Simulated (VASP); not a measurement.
# Mn (Im-3m) in VASP: notebook

Mn is run at these levels: BLYP; tasks: single point.

All numbers are computed with VASP 6.6.1; they aren't measurements. Logs are shortened: lines on timing, memory, paths and dates and some standing lists are left out, and cuts for length are marked.

**1. The cell of the first run**

The structure is cubic, space group Im-3m (No. 229). The conventional cell has a = 2.820 Å, b = 2.820 Å, c = 2.820 Å, α = 90.00°, β = 90.00°, γ = 90.00°. Within 3.2 Å of Mn (site symmetry m-3m) lie 14 Mn at 2.44 to 2.82 Å.

**2. Single point, BLYP**

INCAR

```
SYSTEM = Mn
PREC     = Accurate       ! precision mode
ENCUT    = 520            ! plane-wave cutoff, eV
EDIFF    = 1E-6           ! SCF threshold, eV
ISMEAR   = -1             ! smearing method
SIGMA    = 0.1            ! smearing width, eV
LREAL    = .FALSE.        ! projectors in reciprocal space
LASPH    = .TRUE.         ! aspherical terms in the spheres
NELM     = 80             ! most SCF steps
ALGO     = Normal         ! electronic algorithm
ISIF     = 2              ! what is computed and relaxed
LWAVE    = .FALSE.        ! write WAVECAR
LCHARG   = .TRUE.         ! write CHGCAR
GGA      = B5             ! functional
ALDAX    = 1.0          
AGGAX    = 1.0          
AGGAC    = 1.0          
ALDAC    = 0.0          
LELF     = .TRUE.         ! ELF
LVHAR    = .TRUE.       
NBANDS   = 12             ! bands
```

KPOINTS

```
Automatic mesh
0
G
  18 18 18
  0 0 0
```

POSCAR

```
Mn
1.0
   -1.4099365103      1.4099365103      1.4099365103
    1.4099365103     -1.4099365103      1.4099365103
    1.4099365103      1.4099365103     -1.4099365103
Mn
1
Direct
    0.0000000000      0.0000000000      0.0000000000
```

Potentials or basis: VASP PAW PBE potentials, release 64 (Mn_pv).

Started as:

```console
cat potpaw_PBE.64/Mn_pv/POTCAR > POTCAR
mpirun -np 1 vasp_std > vasp.out
```

OUTCAR:

```text
SYSTEM = Mn
   PREC = Accurate
   ENCUT = 520
   EDIFF = 1E-6
   ISMEAR = -1
   LREAL = .FALSE.
   LASPH = .TRUE.
   NELM = 80
   ISIF = 2
   GGA = B5

 ion  position               nearest neighbor table
   1  0.000  0.000  0.000-

  LATTYP: Found a body centered cubic cell.
 ALAT       =     2.8198730206

  Lattice vectors:

 A1 = (  -1.4099365103,   1.4099365103,   1.4099365103)
 A2 = (   1.4099365103,  -1.4099365103,   1.4099365103)
 A3 = (   1.4099365103,   1.4099365103,  -1.4099365103)

Analysis of symmetry for initial positions (statically):
=====================================================================
 Subroutine PRICEL returns:
 Original cell was already a primitive cell.

 Routine SETGRP: Setting up the symmetry group for a
 body centered cubic supercell.

 Subroutine GETGRP returns: Found 48 space group operations
 (whereof 48 operations were pure point group operations)
 out of a pool of 48 trial point group operations.

The static configuration has the point symmetry O_h .

Analysis of symmetry for dynamics (positions and initial velocities):
=====================================================================
 Subroutine PRICEL returns:
 Original cell was already a primitive cell.

 Routine SETGRP: Setting up the symmetry group for a
 body centered cubic supercell.

 Subroutine GETGRP returns: Found 48 space group operations
 (whereof 48 operations were pure point group operations)
 out of a pool of 48 trial point group operations.

The dynamic configuration has the point symmetry O_h .

 Subroutine INISYM returns: Found 48 space group operations
 (whereof 48 operations are pure point group operations),
 and found     1 'primitive' translations

----------------------------------------------------------------------------------------

                                     Primitive cell

  volume of cell :      11.2114

  direct lattice vectors                    reciprocal lattice vectors
    -1.409936510  1.409936510  1.409936510     0.000000000  0.354625897  0.354625897
     1.409936510 -1.409936510  1.409936510     0.354625897  0.000000000  0.354625897
     1.409936510  1.409936510 -1.409936510     0.354625897  0.354625897  0.000000000

  length of vectors
     2.442081671  2.442081671  2.442081671     0.501516753  0.501516753  0.501516753

  position of ions in fractional coordinates (direct lattice)
     0.000000000  0.000000000  0.000000000
[... 81 lines left out ...]
   NFREE  =      0    steps in history (QN), initial steepest desc. (CG)
   ISIF   =      2    stress and relaxation
   ISYM   =      2    0-nonsym 1-usesym 2-fastsym
   POTIM  = 0.5000    time-step for ionic-motion
   TEBEG  =    0.0;   TEEND  =   0.0 temperature during run
   PSTRESS=    0.0 pullay stress
   NELECT =      13.0000    total number of electrons
   NUPDOWN=      -1.0000    fix difference up-down
   EMIN   =  10.00;   EMAX   =-10.00  energy-range for DOS
   EFERMI =   0.00;   METHOD = LEGACY
   ISMEAR =    -1;   SIGMA  =   0.10  broadening in eV -4-tet -1-fermi 0-gaus
   EFERMI_NEDOS =   21; number of points for ismear=-14 and -15
   IALGO  =     38    algorithm
   IMIX   =      4    mixing-type and parameters
     AMIX     =   0.40;   BMIX     =  1.00
     AMIX_MAG =   1.60;   BMIX_MAG =  1.00
  volume/ion in A,a.u.               =      11.21        75.66
  Fermi-wavevector in a.u.,A,eV,Ry     =   1.719899  3.250139 40.246770  2.958054
  Thomas-Fermi vector in A             =   2.796439
   LORBIT       =      0    0 simple, 1 ext, 2 COOP (PROOUT), +10 PAW based schemes
   GGA     = B5    functional components
   LHFCALC =     F    Hartree Fock is set to
   AEXX    =    0.0000 exact exchange contribution
   IVDW    =     0    specifies the selected vdW correction
   LEPSILON=     F    determine dielectric tensor
   LRPA    =     F    only Hartree local field effects (RPA)
 non-spin polarized calculation
  energy-cutoff  :      520.00
  volume of cell :       11.21
 maximum number of plane-waves:       321
   NGX =  9   NGY =  9   NGZ =  9

 number of electron      13.0000021 magnetization

 Free energy of the ion-electron system (eV)
  ---------------------------------------------------
  ext. energy  EPLUGINS =         0.00000000
  ---------------------------------------------------
  free energy    TOTEN  =        -7.70750052 eV

  energy without entropy =       -7.62983506  energy(sigma->0) =       -7.66866779

 E-fermi :  10.6972     XC(G=0): -13.1927

 val. band max:       10.6915907606   @ k =   0.1667   0.0556  -0.0000
 cond. band min:      10.7032315663   @ k =   0.1667   0.1111   0.0000
 fundamental gap:      0.0116408057
 Fermi energy:        10.6972425823

 k-point     1 :       0.0000    0.0000    0.0000
  band No.  band energies     occupation
      1     -37.1271      2.00000
      2     -37.1271      2.00000
      3     -37.1271      2.00000
      4       2.4752      2.00000
      5       9.1544      2.00000
      6       9.1544      2.00000
      7       9.1544      2.00000
      8      11.0436      0.06072
      9      11.0436      0.06072
     10      34.3583      0.00000
     11      34.3583      0.00000
     12      34.3583      0.00000
[... 331 lines left out ...]
 k-point    24 :       0.3889    0.1111    0.0000
  band No.  band energies     occupation
      1     -37.7574      2.00000
      2     -37.3619      2.00000
      3     -37.1582      2.00000
      4       6.3302      2.00000
      5       7.8894      2.00000
      6       9.9124      1.99922
      7      10.9520      0.14520
      8      11.5776      0.00030
      9      13.5461      0.00000
     10      20.3160      0.00000
     11      27.3625      0.00000
     12      30.7758      0.00000

 [... further k-points ...]

------------------------ aborting loop because EDIFF is reached ----------------------------------------

  FORCE on cell =-STRESS in cart. coord.  units (eV):
  Direction    XX          YY          ZZ          XY          YZ          ZX
  --------------------------------------------------------------------------------------
  -------------------------------------------------------------------------------------
  Total        0.0056879      0.0056879      0.0056879     -0.0000000     -0.0000000     -0.0000000
  in kB        0.8128392      0.8128392      0.8128392     -0.0000000     -0.0000000     -0.0000000
  external PRESSURE =       0.8128392 kB  Pullay stress =       0.0000000 kB

 VOLUME and BASIS-vectors are now :
 -----------------------------------------------------------------------------
  energy-cutoff  :      520.00
  volume of cell :       11.21
      direct lattice vectors                 reciprocal lattice vectors
    -1.409936510  1.409936510  1.409936510     0.000000000  0.354625897  0.354625897
     1.409936510 -1.409936510  1.409936510     0.354625897  0.000000000  0.354625897
     1.409936510  1.409936510 -1.409936510     0.354625897  0.354625897  0.000000000

 POSITION                                       TOTAL-FORCE (eV/Angst)
 -----------------------------------------------------------------------------------
      0.00000      0.00000      0.00000        -0.000000     -0.000000     -0.000000
 -----------------------------------------------------------------------------------
    total drift:                                0.000000      0.000000      0.000000

  FREE ENERGIE OF THE ION-ELECTRON SYSTEM (eV)
  ---------------------------------------------------
  free  energy   TOTEN  =        -7.7075005172 eV

  energy  without entropy=       -7.6298350591  energy(sigma->0) =       -7.66866779
```

stdout:

```text
POSCAR found type information on POSCAR Mn
 POSCAR found :  1 types and       1 ions
 scaLAPACK will be used
 -----------------------------------------------------------------------------
|                                                                             |
|                                                                             |
|     You enforced a specific xc type in the INCAR file but a different       |
|     I HOPE YOU KNOW WHAT YOU ARE DOING!                                     |
|                                                                             |
 -----------------------------------------------------------------------------

 LDA part: xc-table for (Slater(with rela. corr.)+VWN5), standard interpolation
 POSCAR, INCAR and KPOINTS ok, starting setup
 FFT: planning ... GRIDC
 FFT: planning ... GRID_SOFT
 FFT: planning ... GRID
 WAVECAR not read
 entering main loop
```

Wall time 18 s (1 thread of Intel Xeon Platinum 8375C at 2.90GHz (Ice Lake), shared host); peak memory 0.14 GiB.

What came out:

- Free energy: -7.7075 eV
- Pressure: 0.1 GPa

Caveat: the PAW data sets were made with another functional, which shifts forces and pressure a little; the run has no spin polarisation. Spin polarisation is off, so any magnetic state and its effect on volume and gap are missing.

**3. Single point, BLYP (volume scaled by 1.04)**

INCAR

```
  PREC = Accurate
  ENCUT = 520
  EDIFF = 1E-7
  ISMEAR = -1
  SIGMA = 0.1
  LREAL = F
  LASPH = T
  NELM = 60
  ALGO = Normal
  ISIF = 2
  LWAVE = F
  LCHARG = T
  GGA = B5
  ALDAX = 1.0
  AGGAX = 1.0
  AGGAC = 1.0
  ALDAC = 0.0
  LELF = T
  LVHAR = T
  NBANDS = 12
```

KPOINTS

```
Automatic mesh
0
Gamma
  18 18 18
```

POSCAR

```
Mn
1.0
   -1.4284904342      1.4284904342      1.4284904342
    1.4284904342     -1.4284904342      1.4284904342
    1.4284904342      1.4284904342     -1.4284904342
Mn
1
Direct
    0.0000000000      0.0000000000      0.0000000000
```

Potentials or basis: VASP PAW PBE potentials, release 64 (Mn_pv).

Started as:

```console
cat potpaw_PBE.64/Mn_pv/POTCAR > POTCAR
mpirun -np 1 vasp_std > vasp.out
```

OUTCAR:

```text
PREC = Accurate
   ENCUT = 520
   EDIFF = 1E-7
   ISMEAR = -1
   LREAL = F
   LASPH = T
   NELM = 60
   ISIF = 2
   GGA = B5

 ion  position               nearest neighbor table
   1  0.000  0.000  0.000-

  LATTYP: Found a body centered cubic cell.
 ALAT       =     2.8569808684

  Lattice vectors:

 A1 = (  -1.4284904342,   1.4284904342,   1.4284904342)
 A2 = (   1.4284904342,  -1.4284904342,   1.4284904342)
 A3 = (   1.4284904342,   1.4284904342,  -1.4284904342)

[... 536 lines left out ...]
     12      29.6618      0.00000

 [... further k-points ...]

------------------------ aborting loop because EDIFF is reached ----------------------------------------

  FORCE on cell =-STRESS in cart. coord.  units (eV):
  Direction    XX          YY          ZZ          XY          YZ          ZX
  --------------------------------------------------------------------------------------
  -------------------------------------------------------------------------------------
  Total       -0.6414687     -0.6414687     -0.6414687      0.0000000      0.0000000     -0.0000000
  in kB      -88.1442641    -88.1442641    -88.1442641      0.0000000      0.0000000     -0.0000000
  external PRESSURE =     -88.1442641 kB  Pullay stress =       0.0000000 kB

 VOLUME and BASIS-vectors are now :
 -----------------------------------------------------------------------------
  energy-cutoff  :      520.00
  volume of cell :       11.66
      direct lattice vectors                 reciprocal lattice vectors
    -1.428490434  1.428490434  1.428490434     0.000000000  0.350019845  0.350019845
     1.428490434 -1.428490434  1.428490434     0.350019845  0.000000000  0.350019845
     1.428490434  1.428490434 -1.428490434     0.350019845  0.350019845  0.000000000

 POSITION                                       TOTAL-FORCE (eV/Angst)
 -----------------------------------------------------------------------------------
      0.00000      0.00000      0.00000        -0.000000      0.000000     -0.000000
 -----------------------------------------------------------------------------------
    total drift:                                0.000000      0.000000      0.000000

  FREE ENERGIE OF THE ION-ELECTRON SYSTEM (eV)
  ---------------------------------------------------
  free  energy   TOTEN  =        -7.6949805317 eV

  energy  without entropy=       -7.6134087498  energy(sigma->0) =       -7.65419464
```

OSZICAR:

```text
N       E                     dE             d eps       ncg     rms          rms(c)
DAV:   1     0.829741068054E+02    0.82974E+02   -0.78179E+03  4732   0.138E+03
DAV:   2    -0.762235011489E+01   -0.90596E+02   -0.87005E+02  4808   0.318E+02
DAV:   3    -0.918126053617E+01   -0.15589E+01   -0.15531E+01  5060   0.488E+01
DAV:   4    -0.919164422827E+01   -0.10384E-01   -0.10383E-01  5084   0.388E+00
DAV:   5    -0.919179013532E+01   -0.14591E-03   -0.14591E-03  5072   0.461E-01    0.116E+01
DAV:   6    -0.777380503084E+01    0.14180E+01   -0.48034E+00  4800   0.415E+01    0.217E+00
DAV:   7    -0.770339256154E+01    0.70412E-01   -0.24146E-01  4832   0.912E+00    0.892E-01
DAV:   8    -0.769521939732E+01    0.81732E-02   -0.50468E-03  5132   0.114E+00    0.263E-01
DAV:   9    -0.769499842083E+01    0.22098E-03   -0.13592E-03  4752   0.614E-01    0.312E-02
DAV:  10    -0.769498143119E+01    0.16990E-04   -0.22192E-05  5176   0.621E-02    0.462E-03
DAV:  11    -0.769497973515E+01    0.16960E-05   -0.66105E-07  4920   0.108E-02    0.178E-03
DAV:  12    -0.769498048846E+01   -0.75330E-06   -0.44562E-08  3268   0.259E-03    0.211E-04
DAV:  13    -0.769498053170E+01   -0.43241E-07   -0.32273E-09  2404   0.652E-04
   1 F= -.76949805E+01 E0= -.76541946E+01  d E =-.815718E-01
```

Wall time 20 s (1 thread of Intel Xeon Platinum 8375C at 2.90GHz (Ice Lake), shared host); peak memory 0.13 GiB.

Results:

```yaml
Free_energy: -7.6950 eV
Pressure: -8.8 GPa
```

Caveat: the PAW data sets were made with another functional, which shifts forces and pressure a little; the run has no spin polarisation. Spin polarisation is off, so any magnetic state and its effect on volume and gap are missing.

[end of part 1 of 2]
